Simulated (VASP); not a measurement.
# CeSi2Mo2C (P4/mmm) in VASP: single point with LDA

Aim: the single point of CeSi2Mo2C with LDA.

All numbers are computed with VASP 6.6.1; they aren't measurements. Logs are shortened: lines on timing, memory, paths and dates and some standing lists are left out, and cuts for length are marked.

## (1) The cell of the first run

The structure is tetragonal, space group P4/mmm (No. 123). Conventional cell: a = 4.218 Å, b = 4.218 Å, c = 5.363 Å, α = 90.00°, β = 90.00°, γ = 90.00°. Within 3.5 Å of Ce (site symmetry 4/mmm) lie 2 C at 2.68 Å and 8 Si at 3.21 Å and 8 Mo at 3.41 Å. Si (site symmetry 4mm) has 2 Si at 2.37 to 2.99 Å and 4 Mo at 2.59 Å within 3.1 Å. Within 2.8 Å of Mo (site symmetry mmm) lie 2 C at 2.11 Å and 4 Si at 2.59 Å. C (site symmetry 4/mmm) has 4 Mo at 2.11 Å and 2 Ce at 2.68 Å within 2.8 Å.

## (2) Single point, LDA, collinear spin, ferromagnetic start

INCAR reads:

```
SYSTEM = CeSi2Mo2C
  ALGO = Normal
  EDIFF = 1E-7
  ENCUT = 520
  GGA = CA
  ISIF = 2
  ISMEAR = 1
  ISPIN = 2
  LASPH = .True.
  LCHARG = .False.
  LMAXMIX = 6
  LORBIT = 11
  LREAL = .False.
  LWAVE = .False.
  MAGMOM = 0.7 0 0 0 0 0
  NBANDS = 39
  NELM = 150
  PREC = Accurate
  SIGMA = 0.3
```

KPOINTS reads:

```
k-points
0
Gamma
  4 4 3
  0 0 0
```

POSCAR reads:

```
CeSi2Mo2C
1.0
    4.2175560000      0.0000000000      0.0000000000
    0.0000000000      4.2175560000      0.0000000000
    0.0000000000      0.0000000000      5.3630900000
Ce Si Mo C
1 2 2 1
Direct
    0.0000000000      0.0000000000      0.5000000000
    0.5000000000      0.5000000000      0.7211730000
    0.5000000000      0.5000000000      0.2788270000
    0.5000000000      0.0000000000      0.0000000000
    0.0000000000      0.5000000000      0.0000000000
    0.0000000000      0.0000000000      0.0000000000
```

Potentials or basis: VASP PAW LDA potentials, release 64 (Ce, Si, Mo_sv, C).

Run with:

```bash
$ cat potpaw_LDA.64/Ce/POTCAR potpaw_LDA.64/Si/POTCAR potpaw_LDA.64/Mo_sv/POTCAR potpaw_LDA.64/C/POTCAR > POTCAR
$ mpirun -np 1 vasp_std > vasp.out
```

OUTCAR:

```text
SYSTEM = CeSi2Mo2C
   EDIFF = 1E-7
   ENCUT = 520
   GGA = CA
   ISIF = 2
   ISMEAR = 1
   ISPIN = 2
   LASPH = .True.
   LORBIT = 11
   LREAL = .False.
   NELM = 150
   PREC = Accurate

 ion  position               nearest neighbor table
   1  0.000  0.000  0.500-
   2  0.500  0.500  0.721-   3 2.37   4 2.59   5 2.59   4 2.59   5 2.59   3 2.99
   3  0.500  0.500  0.279-   2 2.37   4 2.59   5 2.59   4 2.59   5 2.59   2 2.99
   4  0.500  0.000  0.000-   6 2.11   6 2.11   2 2.59   2 2.59   3 2.59   3 2.59   5 2.98   5 2.98
                             5 2.98   5 2.98
   5  0.000  0.500  0.000-   6 2.11   6 2.11   2 2.59   3 2.59   2 2.59   3 2.59   4 2.98   4 2.98
                             4 2.98   4 2.98
   6  0.000  0.000  0.000-   4 2.11   5 2.11   5 2.11   4 2.11

  LATTYP: Found a simple tetragonal cell.
 ALAT       =     4.2175560000
 C/A-ratio  =     1.2716108571

  Lattice vectors:

 A1 = (   4.2175560000,   0.0000000000,   0.0000000000)
 A2 = (   0.0000000000,   4.2175560000,   0.0000000000)
 A3 = (   0.0000000000,   0.0000000000,   5.3630900000)

Analysis of symmetry for initial positions (statically):
=====================================================================
 Subroutine PRICEL returns:
 Original cell was already a primitive cell.

 Routine SETGRP: Setting up the symmetry group for a
 simple tetragonal supercell.

 Subroutine GETGRP returns: Found 16 space group operations
 (whereof 16 operations were pure point group operations)
 out of a pool of 16 trial point group operations.

The static configuration has the point symmetry D_4h.

Analysis of symmetry for dynamics (positions and initial velocities):
=====================================================================
 Subroutine PRICEL returns:
 Original cell was already a primitive cell.

 Routine SETGRP: Setting up the symmetry group for a
 simple tetragonal supercell.

 Subroutine GETGRP returns: Found 16 space group operations
 (whereof 16 operations were pure point group operations)
 out of a pool of 16 trial point group operations.

The dynamic configuration has the point symmetry D_4h.

Analysis of structural, dynamic, and magnetic symmetry:
=====================================================================
 Subroutine PRICEL returns:
 Original cell was already a primitive cell.

 Routine SETGRP: Setting up the symmetry group for a
 simple tetragonal supercell.

 Subroutine GETGRP returns: Found 16 space group operations
 (whereof 16 operations were pure point group operations)
 out of a pool of 16 trial point group operations.

The overall configuration has the point symmetry D_4h.

 Subroutine INISYM returns: Found 16 space group operations
 (whereof 16 operations are pure point group operations),
 and found     1 'primitive' translations

----------------------------------------------------------------------------------------

                                     Primitive cell

  volume of cell :      95.3975

  direct lattice vectors                    reciprocal lattice vectors
     4.217556000  0.000000000  0.000000000     0.237104143  0.000000000  0.000000000
     0.000000000  4.217556000  0.000000000     0.000000000  0.237104143  0.000000000
     0.000000000  0.000000000  5.363090000     0.000000000  0.000000000  0.186459672

  length of vectors
     4.217556000  4.217556000  5.363090000     0.237104143  0.237104143  0.186459672

  position of ions in fractional coordinates (direct lattice)
     0.000000000  0.000000000  0.500000000
     0.500000000  0.500000000  0.721173000
     0.500000000  0.500000000  0.278827000
     0.500000000  0.000000000  0.000000000
     0.000000000  0.500000000  0.000000000
     0.000000000  0.000000000  0.000000000

[... 40 lines left out ...]
  0.250000  0.250000  0.000000      4.000000
  0.500000  0.250000  0.000000      4.000000
  0.500000  0.500000  0.000000      1.000000
  0.000000  0.000000  0.333333      2.000000
  0.250000  0.000000  0.333333      8.000000
  0.500000  0.000000  0.333333      4.000000
  0.250000  0.250000  0.333333      8.000000
  0.500000  0.250000  0.333333      8.000000
  0.500000  0.500000  0.333333      2.000000
   k-points           NKPTS =     12   k-points in BZ     NKDIM =     12   number of bands    NBANDS=     39
   number of dos      NEDOS =    301   number of ions     NIONS =      6
   total plane-waves  NPLWV =  40960
   dimension x,y,z NGX =    32 NGY =   32 NGZ =   40
   dimension x,y,z NGXF=    64 NGYF=   64 NGZF=   80
   ions per type =               1   2   2   1
   NGX,Y,Z   is equivalent  to a cutoff of  12.61, 12.61, 12.40 a.u.
   NGXF,Y,Z  is equivalent  to a cutoff of  25.23, 25.23, 24.80 a.u.
 SYSTEM =  CeSi2Mo2C
   PREC   = accura    normal or accurate (medium, high low for compatibility)
   ISTART =      0    job   : 0-new  1-cont  2-samecut
   ICHARG =      2    charge: 1-file 2-atom 10-const
   ISPIN  =      2    spin polarized calculation?
   LNONCOLLINEAR =      F non collinear calculations
   LSORBIT =      F    spin-orbit coupling
   LASPH  =      T    aspherical Exc in radial PAW
   ENCUT  =  520.0 eV  38.22 Ry    6.18 a.u.   7.84  7.84  9.97*2*pi/ulx,y,z
   NELM   =    150;   NELMIN=  2; NELMDL= -5     # of ELM steps
   EDIFF  = 0.1E-06   stopping-criterion for ELM
   LREAL  =      F    real-space projection
   EDIFFG = 0.1E-05   stopping-criterion for IOM
   NSW    =      0    number of steps for IOM
   IBRION =     -1    ionic relax: 0-MD 1-quasi-New 2-CG
   NFREE  =      0    steps in history (QN), initial steepest desc. (CG)
   ISIF   =      2    stress and relaxation
   ISYM   =      2    0-nonsym 1-usesym 2-fastsym
   POTIM  = 0.5000    time-step for ionic-motion
   TEBEG  =    0.0;   TEEND  =   0.0 temperature during run
   PSTRESS=    0.0 pullay stress
   NELECT =      52.0000    total number of electrons
   NUPDOWN=      -1.0000    fix difference up-down
   EMIN   =  10.00;   EMAX   =-10.00  energy-range for DOS
   EFERMI =   0.00;   METHOD = LEGACY
   ISMEAR =     1;   SIGMA  =   0.30  broadening in eV -4-tet -1-fermi 0-gaus
   EFERMI_NEDOS =   21; number of points for ismear=-14 and -15
   IALGO  =     38    algorithm
   IMIX   =      4    mixing-type and parameters
     AMIX     =   0.40;   BMIX     =  1.00
     AMIX_MAG =   1.60;   BMIX_MAG =  1.00
  volume/ion in A,a.u.               =      15.90       107.30
  Fermi-wavevector in a.u.,A,eV,Ry     =   1.337305  2.527139 24.332437  1.788384
  Thomas-Fermi vector in A             =   2.465864
   LORBIT       =     11    0 simple, 1 ext, 2 COOP (PROOUT), +10 PAW based schemes
   GGA     = CA    functional components
   LHFCALC =     F    Hartree Fock is set to
   AEXX    =    0.0000 exact exchange contribution
   IVDW    =     0    specifies the selected vdW correction
   LEPSILON=     F    determine dielectric tensor
   LRPA    =     F    only Hartree local field effects (RPA)
 spin polarized calculation
 Methfessel and Paxton  Order N= 1 SIGMA  =   0.30
  energy-cutoff  :      520.00
  volume of cell :       95.40
 maximum number of plane-waves:      2588
 NGX is ok and might be reduce to    32
   NGX = 15   NGY = 15   NGZ = 19

 number of electron      52.0000008 magnetization       0.2772249

 Free energy of the ion-electron system (eV)
  ---------------------------------------------------
  ext. energy  EPLUGINS =         0.00000000
  ---------------------------------------------------
  free energy    TOTEN  =       -56.30800310 eV

  energy without entropy =      -56.42333517  energy(sigma->0) =      -56.34644712

 E-fermi :   9.9559     XC(G=0): -12.0569

 val. band max:        9.9471065344   @ k =   0.5000   0.2500   0.0000
 cond. band min:       9.9854642532   @ k =   0.0000   0.0000   0.3333
 fundamental gap:      0.0383577188
 Fermi energy:         9.9559265810

 spin component 1

 k-point     1 :       0.0000    0.0000    0.0000
  band No.  band energies     occupation
      1     -50.6681      1.00000
      2     -50.5787      1.00000
      3     -25.2329      1.00000
      4     -25.2329      1.00000
      5     -24.9702      1.00000
      6     -24.8582      1.00000
[... 481 lines left out ...]
     37      12.9452     -0.00000
     38      12.9452     -0.00000
 Fermi energy:         9.9559265810

 spin component 2

 k-point     1 :       0.0000    0.0000    0.0000
  band No.  band energies     occupation
      1     -50.6736      1.00000
      2     -50.5841      1.00000
      3     -25.2377      1.00000
      4     -25.2377      1.00000
      5     -24.9768      1.00000
      6     -24.8650      1.00000
[... 481 lines left out ...]
     37      12.9423     -0.00000
     38      12.9423     -0.00000
 [bands above 38 left out]

------------------------ aborting loop because EDIFF is reached ----------------------------------------

  FORCE on cell =-STRESS in cart. coord.  units (eV):
  Direction    XX          YY          ZZ          XY          YZ          ZX
  --------------------------------------------------------------------------------------
  -------------------------------------------------------------------------------------
  Total       -4.6816357     -4.6816357     -5.0076566      0.0000000      0.0000000     -0.0000000
  in kB      -78.6269443    -78.6269443    -84.1023870      0.0000000      0.0000000     -0.0000000
  external PRESSURE =     -80.4520919 kB  Pullay stress =       0.0000000 kB

 VOLUME and BASIS-vectors are now :
 -----------------------------------------------------------------------------
  energy-cutoff  :      520.00
  volume of cell :       95.40
      direct lattice vectors                 reciprocal lattice vectors
     4.217556000  0.000000000  0.000000000     0.237104143  0.000000000  0.000000000
     0.000000000  4.217556000  0.000000000     0.000000000  0.237104143  0.000000000
     0.000000000  0.000000000  5.363090000     0.000000000  0.000000000  0.186459672

 POSITION                                       TOTAL-FORCE (eV/Angst)
 -----------------------------------------------------------------------------------
      0.00000      0.00000      2.68154         0.000000     -0.000000     -0.000000
      2.10878      2.10878      3.86772        -0.000000     -0.000000      0.042087
      2.10878      2.10878      1.49537         0.000000      0.000000     -0.042087
      2.10878      0.00000      0.00000         0.000000     -0.000000     -0.000000
      0.00000      2.10878      0.00000         0.000000     -0.000000     -0.000000
      0.00000      0.00000      0.00000         0.000000     -0.000000     -0.000000
 -----------------------------------------------------------------------------------
    total drift:                                0.000000      0.000000     -0.000000

  FREE ENERGIE OF THE ION-ELECTRON SYSTEM (eV)
  ---------------------------------------------------
  free  energy   TOTEN  =       -56.3080031017 eV

  energy  without entropy=      -56.4233351710  energy(sigma->0) =      -56.34644712

 total charge

# of ion       s       p       d       f       tot
--------------------------------------------------
    1        2.024   5.709   0.849   1.063   9.644
    2        0.762   0.927   0.000   0.000   1.689
    3        0.762   0.927   0.000   0.000   1.689
    4        2.317   6.224   4.057   0.000  12.598
    5        2.317   6.224   4.057   0.000  12.598
    6        0.893   1.482   0.000   0.000   2.376
--------------------------------------------------
tot          9.076  21.491   8.964   1.063  40.594

 magnetization (x)

# of ion       s       p       d       f       tot
--------------------------------------------------
    1       -0.000  -0.000   0.009   0.267   0.276
    2       -0.000  -0.002   0.000   0.000  -0.002
    3       -0.000  -0.002   0.000   0.000  -0.002
    4       -0.000   0.000  -0.009   0.000  -0.010
    5       -0.000   0.000  -0.009   0.000  -0.010
    6       -0.000  -0.001   0.000   0.000  -0.001
--------------------------------------------------
tot         -0.002  -0.004  -0.009   0.267   0.251
```

Run time: 1.9 min. Hardware: 1 thread of Intel Xeon Platinum 8375C at 2.90GHz (Ice Lake), shared host; peak memory 0.23 GiB.

Results:

```
Free energy                                           : -56.3080 eV
Pressure                                              : -8.0 GPa
Largest force                                         : 0.042 eV/Å
Net moment                                            : 0.28 μB per cell
Site moments                                          : Ce +0.28; Si -0.00; Mo -0.01; C -0.00 μB
Valence electrons inside the program's atomic spheres : Ce 9.64; Si 1.69; Mo 12.60; C 2.38
```

Forces in eV/Å, atoms in the order of the input:
```
Ce   0.000  0.000  0.000
Si   0.000  0.000  0.042
Si   0.000  0.000 -0.042
Mo   0.000  0.000  0.000
Mo   0.000  0.000  0.000
C    0.000  0.000  0.000
```

Caveat: the k points lie up to 0.39 Å⁻¹ apart; the magnetic or orbital state may not be the lowest; spin-orbit coupling is left out, which moves the levels of the heavy elements; without U or exact exchange the f levels are misplaced, which can close gaps and shift moments and volumes.
